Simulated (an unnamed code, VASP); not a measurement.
Co: VASP beside the unnamed code

The input INCAR:

```
SYSTEM = Co
PREC = Accurate ; ENCUT = 520
EDIFF = 1E-6 ; ISMEAR = -1
SIGMA = 0.1 ; LREAL = .FALSE.
LASPH = .TRUE. ; NELM = 150
ALGO = Normal ; ISIF = 2
LWAVE = .FALSE. ; LCHARG = .FALSE.
ISPIN = 2 ; MAGMOM = 1.7 1.7 1.7 1.7 1.7
LORBIT = 11 ; LMAXMIX = 4
LDIPOL = .TRUE. ; IDIPOL = 3
DIPOL = 0.5 0.5 0.500 ; GGA = PS
NBANDS = 34 ; KPAR = 2
```

File KPOINTS:

```
Automatic mesh
0
G
  19 19 1
  0 0 0
```

POSCAR

```
Co
1.0
    2.4563951624      0.0000000000      0.0000000000
   -1.2281975812      2.1273006124      0.0000000000
    0.0000000000      0.0000000000     23.9442000000
Co
5
Direct
    0.0000000000      0.0000000000      0.3341105795
    0.3333333340      0.6666666660      0.4170552899
    0.0000000000      0.0000000000      0.4999999998
    0.3333333340      0.6666666660      0.5829447101
    0.0000000000      0.0000000000      0.6658894205
```

Input for the unnamed code:

```yaml
crystal:
  lattice:
    - [2.4563951624, 0.0, 0.0]
    - [-1.2281975812, 2.1273006124, 0.0]
    - [0.0, 0.0, 23.9442]
  atoms:
    - { symbol: Co, position: [0.0, 0.0, 0.3341105795], spin: 1.7 }
    - { symbol: Co, position: [0.333333334, 0.666666666, 0.4170552899], spin: 1.7 }
    - { symbol: Co, position: [0.0, 0.0, 0.4999999998], spin: 1.7 }
    - { symbol: Co, position: [0.333333334, 0.666666666, 0.5829447101], spin: 1.7 }
    - { symbol: Co, position: [0.0, 0.0, 0.6658894205], spin: 1.7 }
magnetization:
  spin_polarized: true
kpoints:
  mp_grid: { grid: [19, 19, 1] }
scf:
  occupations: { method: fermi_dirac, width: 0.1 }
hamiltonian:
  xc: pbesol
  pseudopotentials: { kind: paw }
output:
  forces: true
  stress: true
  eigenvalues: true
  populations: true
efield:
  axis: 3
  amplitude: 0
  dipole_correction: true
```

Alike in both runs: task single point; functional PBEsol; k mesh 19 × 19 × 1; occupations fermi-dirac, width 0.1 eV; collinear spin.

```csv
,VASP,unnamed code
version,VASP 6.6.1,unnamed code
potentials or method,"VASP PAW PBE potentials, release 64 (Co)","PAW with the unnamed code's default frozen-core files, scalar-relativistic"
plane-wave cutoff (eV),520,420
valence electrons in the cell,45,85
```

```tsv
	VASP	unnamed code	unnamed code less VASP
rms of the force components (eV/Å)	0.183	0.176	-0.0071
net moment per atom (μB)	1.62	1.63	+0.010
size of the moment on the site where the two differ most (μB)	1.61	1.67	+0.065
```

VASP's potentials were made for PBE, not for PBEsol. Site moments also hang on the region over which each program counts them. Atom by atom the forces differ by 0.012 eV/Å (rms over components). VASP's potentials hold 45 valence electrons a cell and the unnamed code's 85, so a difference there can come from the potentials and not from the codes.

Time and hardware:

- unnamed code: 48 s of wall time on 3 threads of an Intel Xeon Platinum 8488C (Sapphire Rapids), started by `dft run input.yaml --threads 3 --pin off --max-ram 9216MiB --backend cpu --events-out ev --progress --plain --runs-dir out`.

Each run was timed once on a host shared with other jobs, which can slow it. A run may also have computed things that aren't shown. The unnamed code was a development build. These times show the scale of the cost.
